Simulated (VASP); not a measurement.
# Ta2N: single point with PBEsol

Ta2N:

```
Ta N
1.0
     5.10617    0.00000    0.00000
    -2.55309    4.42208    0.00000
     0.00000    0.00000    4.98629
Ta N
6 3
Cartesian
  1.7024 2.9487 3.7536
  -0.8507 1.4734 3.7536
  1.7014 0.0000 3.7536
  0.8507 1.4734 1.2326
  -1.7024 2.9487 1.2326
  3.4048 0.0000 1.2326
  2.5531 1.4740 2.4931
  0.0000 2.9481 2.4931
  0.0000 0.0000 0.0000
```

This cell differs from its parent crystal: strain -0.030 along x and y, +0.015 along z.

```
Program             : VASP 6.6.1
Task                : single point
Functional          : PBEsol
Potentials or basis : VASP PAW PBE potentials, release 64 (Ta_pv, N)
Cutoff              : 520 eV
k mesh              : 12 × 12 × 8
Occupations         : gaussian, width 0.15 eV
Spin                : no spin polarisation
```

The pressure is 16.1 GPa, the largest force is 0.189 eV/Å and the band gap on the k mesh is zero (an odd number of electrons rules out a gap without spin polarisation).

Forces on the atoms (eV/Å):
```
Ta  -0.058 -0.101  0.148
Ta  -0.058  0.101  0.148
Ta   0.117  0.000  0.148
Ta   0.058  0.101 -0.148
Ta   0.058 -0.101 -0.148
Ta  -0.117  0.000 -0.148
N    0.000  0.000  0.000
N    0.000  0.000  0.000
N    0.000  0.000  0.000
```

Stress tensor (GPa, compression positive):
```
20.43  0.00  0.00
 0.00 20.43  0.00
 0.00  0.00  7.58
```

Levels at points of the mesh, in eV from the Fermi level:
| k point | band 38 | band 39 | band 40 | band 41 | band 42 | band 43 | band 44 | band 45 |
| --- | --- | --- | --- | --- | --- | --- | --- | --- |
| (0.00, 0.00, 0.00) | -1.31 | -0.67 | -0.45 | -0.45 | -0.12 | -0.12 | 1.13 | 1.13 |
| (0.50, 0.00, 0.00) | -2.00 | -1.45 | 0.27 | 0.61 | 0.68 | 0.73 | 2.19 | 2.26 |
| (0.00, 0.00, 0.50) | -1.71 | -1.31 | -1.31 | -1.27 | 0.74 | 0.74 | 0.74 | 2.23 |
| (0.50, 0.00, 0.50) | -1.40 | -1.33 | -0.92 | 0.17 | 0.17 | 0.32 | 0.81 | 1.16 |

Run time: 10 min on 1 thread of Intel(R) Xeon(R) Platinum 8488C (Sapphire Rapids) (shared host), peak memory 0.62 GiB.

Caveat: the cell differs from its parent crystal (strain -0.030 along x and y, +0.015 along z); the stress differs along the axes, from 8 to 20 GPa; the PAW data sets were made with another functional, which shifts forces and pressure a little; spin-orbit coupling is left out, which moves the levels of the heavy elements.
